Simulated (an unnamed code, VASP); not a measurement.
One calculation of ZnO, two programs

```
CELL_PARAMETERS angstrom
2.64617 0.00000 0.00000
0.00000 2.64617 0.00000
0.00000 0.00000 2.64617
ATOMIC_POSITIONS crystal
Zn 0.00000 0.00000 0.00000
O 0.50000 0.50000 0.50000
```

Alike in both runs: task single point; functional r2SCAN; k mesh 10 × 10 × 10; occupations fermi-dirac, width 0.02 eV; no spin polarisation.

|  | VASP | unnamed code |
| --- | --- | --- |
| version | VASP 6.6.1 | unnamed code |
| potentials or method | VASP PAW PBE potentials, release 64 (Zn, O_h) | plane waves, PAW |
| plane-wave cutoff (eV) | 1480 | 500 |
| valence electrons in the cell | 18 | 18 |

|  | VASP | unnamed code | unnamed code less VASP |
| --- | --- | --- | --- |
| pressure (GPa) | 1.3 | -0.1 | -1.40 |

VASP's potentials were made for PBE, not for r2SCAN. The functional is the same, so the differences come from potentials, cutoffs and numerics.

Cost of the runs:

|  | VASP | unnamed code |
| --- | --- | --- |
| wall time | not given | 1.9 s |
| run on | 1 core | 2 threads |
| processor | Intel Xeon Platinum 8488C (Sapphire Rapids) | Arm Neoverse V1 |
| launch command | `mpirun -np 1 vasp_std > vasp.out` | `dft run input.yaml --threads 2 --pin off --max-ram 2211MiB --backend cpu --events-out ev --progress --plain --runs-dir out` |

Each run was timed once on a host shared with other jobs, which can slow it. A run may also have computed things that aren't shown. The unnamed code was a development build.
